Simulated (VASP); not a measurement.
A run of VASP 6.6.1 is set up as follows.

INCAR

```
SYSTEM = PbO
  PREC = Accurate
  ENCUT = 600
  EDIFF = 1E-6
  ISMEAR = 1
  SIGMA = 0.0866
  LREAL = .False.
  LASPH = .True.
  NELM = 120
  ALGO = Normal
  ISIF = 2
  LWAVE = .False.
  LCHARG = .False.
  GGA = PE
  NBANDS = 17
  GGA_COMPAT = .False.
```

File KPOINTS:

```
Automatic mesh
0
Gamma
  6 6 6
  0 0 0
```

The input POSCAR:

```
PbO
1.0
    3.1793716482      0.0000000000      0.0000000000
    0.0000000000      3.1793716482      0.0000000000
    0.0000000000      0.0000000000      3.1793716482
Pb O
1 1
Direct
    0.0000000000      0.0000000000      0.0000000000
    0.5000000000      0.5000000000      0.5000000000
```

Potentials or basis: VASP PAW PBE potentials, release 64 (Pb_d, O).

Command:

```sh
$ cat potpaw_PBE.64/Pb_d/POTCAR potpaw_PBE.64/O/POTCAR > POTCAR
$ mpirun -np 1 vasp_std > vasp.out
```

Task: What does it give for the band gap on the k mesh?

Result: 0.64 eV (least direct gap 0.76 eV).

Task: What does it give for the pressure?

Result: 3.2 GPa.

Caveat: the cell stands under pressure; the structure was generated, so it needn't be the stable form of PbO; spin-orbit coupling is left out, which moves the levels of the heavy elements. A k mesh can miss the band edges.

Run time: the PBE single point behind this (2 atoms in its input) took 25 s of wall time on one MPI rank of Intel Xeon 8481C. The host was shared with other jobs.
